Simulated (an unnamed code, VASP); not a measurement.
**Two plane-wave programs on ZnSe**

```
CELL_PARAMETERS angstrom
3.86300 0.00000 0.00000
0.00000 3.86300 0.00000
0.00000 0.00000 4.94080
ATOMIC_POSITIONS crystal
Zn 0.00000 0.00000 0.00000
Zn 0.50000 0.50000 0.00000
Se 0.00000 0.50000 0.27970
Se 0.50000 0.00000 0.72030
```

Alike in both runs: task single point; functional LDA; k mesh 8 × 8 × 6; occupations gaussian, width 0.05 eV; no spin polarisation.

|  | VASP | unnamed code |
| --- | --- | --- |
| version | VASP 6.6.1 | unnamed code |
| potentials or method | VASP PAW LDA potentials, release 64 (Zn, Se), cutoff 520 eV | scalar-relativistic, plane waves, PAW |
| valence electrons in the cell | 36 | 56 |

|  | VASP | unnamed code | unnamed code less VASP |
| --- | --- | --- | --- |
| gap on the k mesh at the Fermi level (eV) | 1.42 | 1.42 | +0.001 |
| least direct gap on the mesh (eV) | 1.42 | 1.42 | +0.001 |
| pressure (GPa) | 12.4 | 11.7 | -0.65 |
| traceless stress, the component that is largest in VASP (GPa) | -0.07 | -0.01 | +0.054 |
| rms of the force components (eV/Å) | 0.688 | 0.649 | -0.0390 |

LDA's correlation is that of Perdew and Zunger in VASP and of Perdew and Wang (1992) in the unnamed code. Atom by atom the forces differ by 0.039 eV/Å (rms over components). VASP's potentials hold 36 valence electrons a cell and the unnamed code's 56, so a difference there can come from the potentials and not from the codes.

Run times:

|  | VASP | unnamed code |
| --- | --- | --- |
| wall time | not given | 26 s |
| run on | 1 core | 1 thread |
| processor | Intel Xeon Platinum 8488C (Sapphire Rapids) | Arm Neoverse N1 |
| launch command | `mpirun -np 1 vasp_std > vasp.out` | `dft run input.yaml --threads 1 --pin off --max-ram 2048MiB --backend cpu --events-out ev --progress --plain --runs-dir out` |

Each time is that of a single run on a shared host, so it is rough. A run may also have computed things that aren't shown. The unnamed code was a development build. These times show the scale of the cost.
